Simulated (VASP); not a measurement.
A run of VASP 6.6.1:

File INCAR:

```
PREC = Accurate ; ENCUT = 520
EDIFF = 1E-6 ; ISMEAR = 0
SIGMA = 0.05 ; LREAL = False
LASPH = True ; NELM = 60
ALGO = Normal ; ISIF = 2
LWAVE = False ; LCHARG = True
GGA = PE ; LELF = True
LVHAR = True ; NBANDS = 51
```

Contents of KPOINTS:

```
Automatic mesh
0
Gamma
  8 8 8
```

POSCAR

```
SrTiO3
1.0
   -2.8287365685      2.6708674721      3.8283255864
    2.6708674721     -2.8287365685      3.8283255864
    2.7176334566      2.7176334566     -3.9394286984
Sr Ti O
2 2 6
Direct
    0.7500000000      0.2500000000      0.5000000000
    0.2500000000      0.7500000000      0.5000000000
    0.0000000000      0.0000000000      0.0000000000
    0.5000000000      0.5000000000      0.0000000000
    0.2500000000      0.2500000000      0.0000000000
    0.7500000000      0.7500000000      0.0000000000
    0.7280787197      0.2280787197      0.9561574394
    0.2280787197      0.2719212803      0.5000000000
    0.2719212803      0.7719212803      0.0438425606
    0.7719212803      0.7280787197      0.5000000000
```

Potentials or basis: VASP PAW PBE potentials, release 64 (Sr_sv, Ti_sv, O).

The run is started by

```sh
$ cat potpaw_PBE.64/Sr_sv/POTCAR potpaw_PBE.64/Ti_sv/POTCAR potpaw_PBE.64/O/POTCAR > POTCAR
$ mpirun -np 1 vasp_std > vasp.out
```

Hardware: 1 thread of Oxide Virtual Turin-like Processor, on a shared host.

Problem. How long does it take, and how much memory?

Solution. Wall time 13 min on 1 thread of Oxide Virtual Turin-like Processor, on a shared host, peak memory 0.72 GiB. Counts: scf iterations 17, k points 150.
